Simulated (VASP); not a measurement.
Here is a VASP 6.6.1 calculation.

Contents of POSCAR:

```
Ga13B3As16
1.0
   10.9805990000      0.0000000000      0.0000000000
    0.0000000000     10.9805990000      0.0000000000
    0.0000000000      0.0000000000     10.9805990000
Ga B As
26 6 32
Direct
    0.9982480000      0.0020650000      0.0131890000
    0.0040520000      0.9959260000      0.4912300000
    0.0011930000      0.5003650000      0.0002440000
    0.0060160000      0.5049530000      0.5003600000
    0.4989570000      0.9951360000      0.0042100000
    0.4961740000      0.5081210000      0.5060490000
    0.2554950000      0.2498500000      0.0082720000
    0.2536810000      0.2387510000      0.4955970000
    0.2586180000      0.7515740000      0.0007170000
    0.7454280000      0.2496720000      0.0062850000
    0.7436640000      0.2405150000      0.4953560000
    0.7406800000      0.7508950000      0.9983280000
    0.7426800000      0.7580720000      0.5012520000
    0.2573320000      0.9928450000      0.7419960000
    0.2551280000      0.5066910000      0.2490280000
    0.2575610000      0.5084170000      0.7486300000
    0.7380390000      0.9942180000      0.7440290000
    0.7453440000      0.4989380000      0.2441080000
    0.7425530000      0.5055640000      0.7563390000
    0.0013670000      0.2379410000      0.2527640000
    0.9965170000      0.2514820000      0.7512890000
    0.0018030000      0.7601550000      0.2577430000
    0.0088120000      0.7522660000      0.7454970000
    0.4991500000      0.2429970000      0.2495130000
    0.5011160000      0.2486410000      0.7490880000
    0.4980520000      0.7544400000      0.2520170000
    0.4963080000      0.9880760000      0.4902840000
    0.4999190000      0.5047200000      0.9922910000
    0.2617180000      0.7577810000      0.4969880000
    0.2577410000      0.9905850000      0.2608750000
    0.7411750000      0.9991120000      0.2548730000
    0.4966730000      0.7466190000      0.7445310000
    0.1469300000      0.1084500000      0.1484780000
    0.1221040000      0.1231530000      0.6246840000
    0.1232450000      0.6304420000      0.1246400000
    0.1466970000      0.6456450000      0.6092630000
    0.6367850000      0.1094220000      0.1378730000
    0.6032830000      0.1070110000      0.6064560000
    0.6071150000      0.6132100000      0.1111340000
    0.6126660000      0.6407040000      0.6381360000
    0.3910960000      0.3924530000      0.1120080000
    0.3734260000      0.3714460000      0.6227420000
    0.3636110000      0.8866670000      0.1403400000
    0.3875070000      0.8609790000      0.6104330000
    0.8796580000      0.3709670000      0.1265550000
    0.8683180000      0.3764650000      0.6237040000
    0.8536010000      0.8864820000      0.1433110000
    0.8778760000      0.8757160000      0.6237590000
    0.3753380000      0.0956610000      0.3748960000
    0.3761300000      0.1231040000      0.8758350000
    0.3663050000      0.6409690000      0.3881930000
    0.3987010000      0.6293720000      0.8733650000
    0.8599440000      0.1065500000      0.3607730000
    0.8676840000      0.1226940000      0.8748900000
    0.8696650000      0.6273090000      0.3753800000
    0.8788880000      0.6297040000      0.8745740000
    0.1287190000      0.3711770000      0.3723220000
    0.1285360000      0.3760130000      0.8750010000
    0.1552410000      0.8753790000      0.3796590000
    0.1268910000      0.8771870000      0.8782420000
    0.6194560000      0.3777790000      0.3768910000
    0.6120630000      0.3855480000      0.8894930000
    0.6242360000      0.8957430000      0.3737270000
    0.6034230000      0.8596520000      0.8590970000
```

File INCAR.step1:

```
PREC = Accurate
ENCUT = 520
ISMEAR = -1
SIGMA = 0.05
LREAL = Auto
LASPH = T
NELM = 60
NBANDS = 296
ISYM = 0
GGA = PE
ALGO = Normal
EDIFF = 1E-4
LWAVE = T
LCHARG = F
LUSENCCL = F
```

Contents of INCAR.step2:

```
PREC = Accurate
ENCUT = 520
EDIFF = 1E-7
ISMEAR = -1
SIGMA = 0.05
LREAL = Auto
LASPH = T
NELM = 60
ALGO = Normal
ISIF = 2
LWAVE = F
LCHARG = T
METAGGA = R2SCAN
LMIXTAU = T
LELF = T
LVHAR = T
NBANDS = 296
ISYM = 0
ISTART = 1
LUSENCCL = F
```

KPOINTS

```
Automatic mesh
0
Gamma
  1 1 1
  0.25 0.25 0.25
```

Potentials or basis: VASP PAW PBE potentials, release 64 (Ga_d, B, As).

Launch:

```bash
$ cat potpaw_PBE.64/Ga_d/POTCAR potpaw_PBE.64/B/POTCAR potpaw_PBE.64/As/POTCAR > POTCAR
$ cp INCAR.step1 INCAR
$ mpirun -np 1 vasp_std > vasp.out
$ cp INCAR.step2 INCAR
$ mpirun -np 1 vasp_std > vasp.out
```

(1) Estimate the pressure.

(2) What does it give for the band gap on the k mesh?

Results:

(1) 0.7 GPa.

(2) 1.43 eV.

Caveat: the PAW data sets were made with another functional, which shifts forces and pressure a little; a shifted mesh leaves out Γ, where band edges can lie.

Run time: the r2SCAN single point behind this (64 atoms in its input) took 15 min of wall time on one NVIDIA H100 GPU, with one MPI rank of AMD EPYC 7R13 (Zen 3). The host and GPU were shared, so the time is rough.
